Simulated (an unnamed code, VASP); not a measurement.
**GaAs in VASP and in the unnamed code**

```
CELL_PARAMETERS angstrom
0.00000 2.96397 2.71774
2.96397 0.00000 2.71774
2.96397 2.96397 0.00000
ATOMIC_POSITIONS crystal
Ga 0.00000 0.00000 0.00000
As 0.25000 0.25000 0.25000
```

Change from the starting cell: epitaxial_xy strain +4.6%.

Alike in both runs: task single point; functional r2SCAN; k mesh 8 × 8 × 8; occupations fermi-dirac, width 0.02 eV; no spin polarisation.

|  | VASP | unnamed code |
| --- | --- | --- |
| version | VASP 6.6.1 | unnamed code |
| potentials or method | VASP PAW PBE potentials, release 64 (Ga_d, As_d) | plane waves, PAW |
| plane-wave cutoff (eV) | 560 | 500 |
| valence electrons in the cell | 28 | 28 |

```tsv
	VASP	unnamed code	unnamed code less VASP
pressure (GPa)	-3.2	-3.2	-0.06
traceless stress, the component that is largest in VASP (GPa)	3.22	3.25	+0.027
```

VASP's potentials were made for PBE, not for r2SCAN. The functional is the same, so the differences come from potentials, cutoffs and numerics.

Run times:

- unnamed code: 8.2 s of wall time on 4 threads of an Arm Neoverse N1, started by `dft run input.yaml --threads 4 --pin off --max-ram 3686MiB --backend cpu --events-out ev --progress --plain --runs-dir out`.

Each time is that of a single run on a shared host, so it is rough. A time includes anything else that the run computed. The unnamed code was a development build.
